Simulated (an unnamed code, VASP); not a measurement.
One calculation of Sn2Bi2S, two programs

```
Sn Bi S
1.0
     4.31620    0.00000    0.00000
    -2.15810    3.73794    0.00000
     0.00000    0.00000    9.11145
Sn Bi S
2 2 1
Direct
  0.33333 0.66667 0.59908
  0.66667 0.33333 0.40092
  0.33333 0.66667 0.18692
  0.66667 0.33333 0.81308
  0.00000 0.00000 0.00000
```

Change from the starting cell: species swapped into the SrCd2Sb2 type (P-3m1, No. 164).

Alike in both runs: functional PBE; k mesh 6 × 6 × 2; occupations gaussian, width 0.1 eV; no spin polarisation.

The unnamed code relaxed the structure, and its values are those at the end. VASP's run is a single point on that final structure, the one shown.

|  | VASP | unnamed code |
| --- | --- | --- |
| version | VASP 6.6.1 | unnamed code |
| potentials or method | VASP PAW PBE potentials, release 64 (Sn_d, Bi_d, S) | scalar-relativistic, plane waves, PAW |
| plane-wave cutoff (eV) | 520 | 420 |
| valence electrons in the cell | 64 | 64 |

The unnamed code gave:

```
gap on the k mesh at the Fermi level (eV) : none
pressure (GPa)                            : 0.1
rms of the force components (eV/Å)        : 0.005
```

**Question.** Estimate VASP's values.

**Answer.** gap on the k mesh at the Fermi level (eV): none; pressure (GPa): 0.0; rms of the force components (eV/Å): 0.004.

A gap of «none» marks a metal or a gap that the smearing closes. The functional is the same, so the differences come from potentials, cutoffs and numerics.

Neither program's run includes spin-orbit coupling.

Time and hardware:

- unnamed code: 177 s of wall time on 1 thread of an Intel Xeon at 2.5 GHz (Skylake/Cascade Lake), started by `dft run input.yaml --threads 1 --pin off --max-ram 2560MiB --backend cpu --events-out ev --progress --plain --runs-dir out`.

Each time is that of a single run on a host shared with other jobs, which can slow it. The unnamed code's time covers its whole relaxation, of 12 steps. The unnamed code was a development build.
